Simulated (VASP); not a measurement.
Set up this calculation in VASP 6.6.1, as the native input.

| Item | Value |
| --- | --- |
| Task | single point |
| Functional | PBEsol |
| Potentials or basis | VASP PAW PBE potentials, release 64 (Ni, Co, O) |
| Cutoff | 520 eV |
| k mesh | 9 × 9 × 6 |
| Occupations | fermi-dirac, width 0.05 eV |
| Spin | collinear spin, ferromagnetic start |
| Starting moments | [1.0, 2.0, 0.0, 0.0] μB |
| Dipole correction | no |
| Further INCAR settings | ALGO = Normal; EDIFF = 1e-06; NBANDS = 28 |

The structure of CoNiO2 lies in POSCAR:

```
CoNiO2
1.0
    2.8640859530      0.0000000000      0.0000000000
    0.0000000000      2.8640859530      0.0000000000
    0.0000000000      0.0000000000      4.0651817836
Ni Co O
1 1 2
Direct
    0.0000000000      0.0000000000      0.0000000000
    0.5000000000      0.5000000000      0.5000000000
    0.0000000000      0.0000000000      0.5000000000
    0.5000000000      0.5000000000      0.0000000000
```

One way to write it, as run:

INCAR

```
  ALGO = Normal
  EDIFF = 1E-6
  ENCUT = 520
  GGA = PS
  ISIF = 2
  ISMEAR = -1
  ISPIN = 2
  LASPH = T
  LCHARG = F
  LMAXMIX = 4
  LORBIT = 11
  LREAL = F
  LWAVE = F
  MAGMOM = 1 2 0 0
  NBANDS = 28
  NELM = 150
  PREC = Accurate
  SIGMA = 0.05
```

KPOINTS

```
k-points
0
Gamma
  9 9 6
```

Potentials or basis: VASP PAW PBE potentials, release 64 (Ni, Co, O).

Run with:

```bash
$ cat potpaw_PBE.64/Ni/POTCAR potpaw_PBE.64/Co/POTCAR potpaw_PBE.64/O/POTCAR > POTCAR
$ mpirun -np 1 vasp_std > vasp.out
```

It gave:

| Item | Value |
| --- | --- |
| Pressure | 9.9 GPa |
| Net moment | 2.69 μB per cell |
| Site moments | Ni +0.62; Co +1.79; O +0.13, +0.10 μB |
| Valence electrons inside the program's atomic spheres | Ni 9.25; Co 8.12; O 4.99, 4.97 |

Caveat: the cell stands under pressure; the PAW data sets were made with another functional, which shifts forces and pressure a little.

Run time: 2.1 min on 1 thread of Intel Xeon 8481C (shared host), peak memory 0.23 GiB.
